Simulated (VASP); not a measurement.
Input of a VASP 6.6.1 run:

INCAR

```
SYSTEM = Si
PREC     = Accurate       ! precision mode
ENCUT    = 520            ! plane-wave cutoff, eV
EDIFF    = 1E-6           ! SCF threshold, eV
ISMEAR   = 0              ! smearing method
SIGMA    = 0.1            ! smearing width, eV
LREAL    = .FALSE.        ! projectors in reciprocal space
LASPH    = .TRUE.         ! aspherical terms in the spheres
NELM     = 100            ! most SCF steps
ALGO     = Normal         ! electronic algorithm
ISIF     = 2              ! what is computed and relaxed
LWAVE    = .FALSE.        ! write WAVECAR
LCHARG   = .FALSE.        ! write CHGCAR
LDIPOL   = .TRUE.       
IDIPOL   = 3            
DIPOL    = 0.5 0.5 0.381
GGA      = PE             ! functional
IVDW     = 12             ! dispersion correction
IBRION   = 2              ! ionic algorithm
NSW      = 40             ! ionic steps
EDIFFG   = -0.003         ! ionic threshold
```

The input KPOINTS:

```
Automatic mesh
0
G
  9 9 1
  0 0 0
```

The input POSCAR:

```
Si
1.0
    3.8472023583      0.0000000000      0.0000000000
   -1.9236011791      3.3317749758      0.0000000000
    0.0000000000      0.0000000000     18.4446971457
Si
4
Selective dynamics
Direct
    0.3333333333      0.6666666667      0.2695814701  F F T
    0.6666666667      0.3333333333      0.2439725610  F F F
    0.0000000000      1.0000000000      0.5174764904  F F T
    0.3333333333      0.6666666667      0.4918675813  F F T
```

Potentials or basis: VASP PAW PBE potentials, release 64 (Si).

The run is started by

```console
$ cat potpaw_PBE.64/Si/POTCAR > POTCAR
$ mpirun -np 1 vasp_std > vasp.out
```

Task: Estimate the energy gained by relaxing.

Result: 133.1 meV/atom.

Task: Estimate the band gap on the k mesh.

Result: Zero (band 8 reaches -1.29 eV, above the bottom of band 9 at -1.30 eV).

Task: Predict the dispersion energy per atom.

Result: -0.252 eV.

Final structure:
```cif
data_structure
_symmetry_space_group_name_H-M 'P 1'
_symmetry_Int_Tables_number 1
_cell_length_a 3.8472
_cell_length_b 3.8472
_cell_length_c 18.4447
_cell_angle_alpha 90.000
_cell_angle_beta 90.000
_cell_angle_gamma 120.000
_cell_volume 236.42
loop_
_atom_site_label
_atom_site_type_symbol
_atom_site_fract_x
_atom_site_fract_y
_atom_site_fract_z
_atom_site_occupancy
Si1 Si 0.33333 0.66667 0.27954 1
Si2 Si 0.66667 0.33333 0.24397 1
Si3 Si 0.00000 0.00000 0.45056 1
Si4 Si 0.33333 0.66667 0.41499 1
```

Run time: the PBE+D3(BJ) relaxation behind this (4 atoms in its input) took 17 min (wall time) on one MPI rank of Intel Xeon Platinum 8259CL (Skylake/Cascade Lake). The host was shared, so the time is rough.
